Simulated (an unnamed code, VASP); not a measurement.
One calculation of BP, two programs

INCAR

```
ALGO     = Normal         # electronic algorithm
EDIFF    = 1E-6           # SCF threshold, eV
ENCUT    = 520            # plane-wave cutoff, eV
GGA      = CA             # functional
ISIF     = 2              # what is computed and relaxed
ISMEAR   = 0              # smearing method
LASPH    = True           # aspherical terms in the spheres
LCHARG   = False          # write CHGCAR
LREAL    = False          # projectors in reciprocal space
LWAVE    = False          # write WAVECAR
NBANDS   = 11             # bands
NELM     = 60             # most SCF steps
PREC     = Accurate       # precision mode
SIGMA    = 0.1            # smearing width, eV
```

The input KPOINTS:

```
k-points
0
Gamma
  8 8 8
```

File POSCAR:

```
BP
1.0
    0.0000000000      2.2660723800      2.2660723800
    2.2660723800      0.0000000000      2.2660723800
    2.2660723800      2.2660723800      0.0000000000
B P
1 1
Direct
    0.0000000000      0.0000000000      0.0000000000
    0.7500000000      0.7500000000      0.7500000000
```

Input for the unnamed code:

```yaml
crystal:
  lattice:
    - [0.0, 2.26607238, 2.26607238]
    - [2.26607238, 0.0, 2.26607238]
    - [2.26607238, 2.26607238, 0.0]
  atoms:
    - { symbol: B, position: [0.0, 0.0, 0.0] }
    - { symbol: P, position: [0.75, 0.75, 0.75] }
basis:
  ecutwfc: 420
kpoints:
  mp_grid: { grid: [8, 8, 8] }
hamiltonian:
  xc: lda
  pseudopotentials: { kind: paw, paw: { folder: soft_1 } }
scf:
  occupations: { method: gaussian, width: 0.1 }
output:
  forces: true
  stress: true
  eigenvalues: true
```

Alike in both runs: task single point; functional LDA; k mesh 8 × 8 × 8; occupations gaussian, width 0.1 eV; no spin polarisation.

```csv
,VASP,unnamed code
version,VASP 6.6.1,unnamed code
potentials or method,"VASP PAW LDA potentials, release 64 (B, P), cutoff 520 eV","scalar-relativistic, plane waves, PAW"
valence electrons in the cell,8,8
```

The unnamed code gave:

- gap on the k mesh at the Fermi level (eV): 1.21
- least direct gap on the mesh (eV): 3.38
- pressure (GPa): -4.6

Q: Which values does VASP return?

A: gap on the k mesh at the Fermi level (eV): 1.21; least direct gap on the mesh (eV): 3.38; pressure (GPa): -4.7.

LDA's correlation is that of Perdew and Zunger in VASP and of Perdew and Wang (1992) in the unnamed code.

Time and hardware:

- unnamed code: 0.62 s of wall time on 2 threads of an AMD EPYC 7R43 (Zen 3), started by `dft run input.yaml --threads 2 --pin off --max-ram 5120MiB --backend cpu --events-out ev --progress --plain --runs-dir out`.

Each time is that of a single run on a shared host, so it is rough. A run may also have computed things that aren't shown. The unnamed code was a development build. These times show the scale of the cost.
